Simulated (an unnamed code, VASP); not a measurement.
**One calculation of Si, two programs**

File INCAR:

```
SYSTEM = Si
  ALGO = Normal
  EDIFF = 1E-7
  ENCUT = 520
  ISIF = 2
  ISMEAR = 0
  LASPH = .TRUE.
  LCHARG = .TRUE.
  LELF = .TRUE.
  LREAL = .FALSE.
  LVHAR = .TRUE.
  LWAVE = .FALSE.
  NBANDS = 11
  NELM = 60
  PREC = Accurate
  SIGMA = 0.05
```

The input KPOINTS:

```
k-points
0
G
  12 12 12
  0 0 0
```

Contents of POSCAR:

```
Si
1.0
    0.0000000000      2.8257108919      2.7480629224
    2.5286230084      0.0000000000      2.7480629224
    2.5286230084      2.8257108919      0.0000000000
Si
2
Direct
    0.5000000000      0.5000000000      0.5000000000
    0.7500000000      0.7500000000      0.7500000000
```

Input for the unnamed code:

```yaml
crystal:
  lattice:
    - [0.0, 2.8257108919, 2.7480629224]
    - [2.5286230084, 0.0, 2.7480629224]
    - [2.5286230084, 2.8257108919, 0.0]
  atoms:
    - { symbol: Si, position: [0.5, 0.5, 0.5] }
    - { symbol: Si, position: [0.75, 0.75, 0.75] }
basis:
  ecutwfc: 420
kpoints:
  mp_grid: { grid: [12, 12, 12] }
hamiltonian:
  xc: lda
  pseudopotentials: { kind: paw, paw: { folder: soft_1 } }
scf:
  occupations: { method: gaussian, width: 0.05 }
output:
  forces: true
  stress: true
  eigenvalues: true
```

Change from the starting cell: strain +e along x and -e along y -0.0550, strain +e along z and -e/2 along x and y +0.0175.

Alike in both runs: task single point; functional LDA; k mesh 12 × 12 × 12; occupations gaussian, width 0.05 eV; no spin polarisation.

|  | VASP | unnamed code |
| --- | --- | --- |
| version | VASP 6.6.1 | unnamed code |
| potentials or method | VASP PAW LDA potentials, release 64 (Si), cutoff 520 eV | scalar-relativistic, plane waves, PAW |
| valence electrons in the cell | 8 | 8 |

VASP gave:

- gap on the k mesh at the Fermi level (eV): none
- pressure (GPa): 0.0
- traceless stress, the component that is largest in VASP (GPa): 4.92

Problem. Estimate the unnamed code's values.

Solution. gap on the k mesh at the Fermi level (eV): none; pressure (GPa): -0.1; traceless stress, the component that is largest in VASP (GPa): 4.92.

LDA's correlation is that of Perdew and Zunger in VASP and of Perdew and Wang (1992) in the unnamed code. A gap of «none» marks a metal or a gap that the smearing closes.

Cost of the runs:

|  | unnamed code | VASP |
| --- | --- | --- |
| wall time | 1.8 s | not given |
| run on | 1 thread | 1 core |
| processor | AMD EPYC 9R45 (Zen 5) | Intel Xeon Platinum 8259CL (Skylake/Cascade Lake) |
| launch command | `dft run input.yaml --threads 1 --pin off --max-ram 2048MiB --backend cpu --events-out ev --progress --plain --runs-dir out` | `mpirun -np 1 vasp_std > vasp.out` |

Each time is that of a single run on a shared host, so it is rough. A time includes anything else that the run computed. The unnamed code was a development build.
